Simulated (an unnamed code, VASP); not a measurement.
## HfN in VASP and in the unnamed code

Contents of INCAR:

```
SYSTEM = HfN
ALGO = Normal
EDIFF = 1E-6
ENCUT = 520
GGA = PS
ISIF = 2
ISMEAR = 0
LASPH = .True.
LCHARG = .True.
LELF = .True.
LREAL = .False.
LVHAR = .True.
LWAVE = .False.
NBANDS = 14
NELM = 100
PREC = Accurate
SIGMA = 0.15
```

Contents of KPOINTS:

```
k-points
0
Gamma
  22 22 22
  0 0 0
```

POSCAR

```
HfN
1.0
    0.0000000000      2.3098586213      2.3098586213
    2.2507757577      0.0590828636      2.2507757577
    2.2507757577      2.2507757577      0.0590828636
Hf N
1 1
Direct
    0.0000000000      0.0000000000      0.0000000000
    0.5000000000      0.5000000000      0.5000000000
```

Input for the unnamed code:

```yaml
crystal:
  lattice:
    - [0.0, 2.3098586213, 2.3098586213]
    - [2.2507757577, 0.0590828636, 2.2507757577]
    - [2.2507757577, 2.2507757577, 0.0590828636]
  atoms:
    - { symbol: Hf, position: [0.0, 0.0, 0.0] }
    - { symbol: "N", position: [0.5, 0.5, 0.5] }
basis:
  ecutwfc: 420
kpoints:
  mp_grid: { grid: [22, 22, 22] }
hamiltonian:
  xc: pbesol
scf:
  occupations: { method: gaussian, width: 0.15 }
output:
  forces: true
  stress: true
  eigenvalues: true
```

Change from the starting cell: strain +0.0525 x Voigt [0, 0, 0, 1, 0, 0], atoms carried along.

Alike in both runs: task single point; functional PBEsol; k mesh 22 × 22 × 22; occupations gaussian, width 0.15 eV; no spin polarisation.

```csv
,VASP,unnamed code
version,VASP 6.6.1,unnamed code
potentials or method,"VASP PAW PBE potentials, release 64 (Hf_pv, N)","scalar-relativistic, plane waves, PAW"
plane-wave cutoff (eV),520,420
valence electrons in the cell,15,31
```

```csv
,VASP,unnamed code,unnamed code less VASP
gap on the k mesh at the Fermi level (eV),none,none,-
pressure (GPa),-1.9,0.3,+2.19
"traceless stress, the component that is largest in VASP (GPa)",-6.69,-6.58,+0.112
```

VASP's potentials were made for PBE, not for PBEsol. A gap of «none» marks a metal or a gap that the smearing closes. VASP's potentials hold 15 valence electrons a cell and the unnamed code's 31, so a difference there can come from the potentials and not from the codes.

Neither program's run includes spin-orbit coupling.

Run times:

|  | VASP | unnamed code |
| --- | --- | --- |
| wall time | not given | 89 s |
| run on | 1 core | 1 thread |
| processor | Intel Xeon Platinum 8488C (Sapphire Rapids) | Intel Xeon at 2.5 GHz (Skylake/Cascade Lake) |
| launch command | `mpirun -np 1 vasp_std > vasp.out` | `dft run input.yaml --threads 1 --pin off --max-ram 2560MiB --backend cpu --events-out ev --progress --plain --runs-dir out` |

Each time is that of a single run on a shared host, so it is rough. A run may also have computed things that aren't shown. The unnamed code was a development build. These times show the scale of the cost.
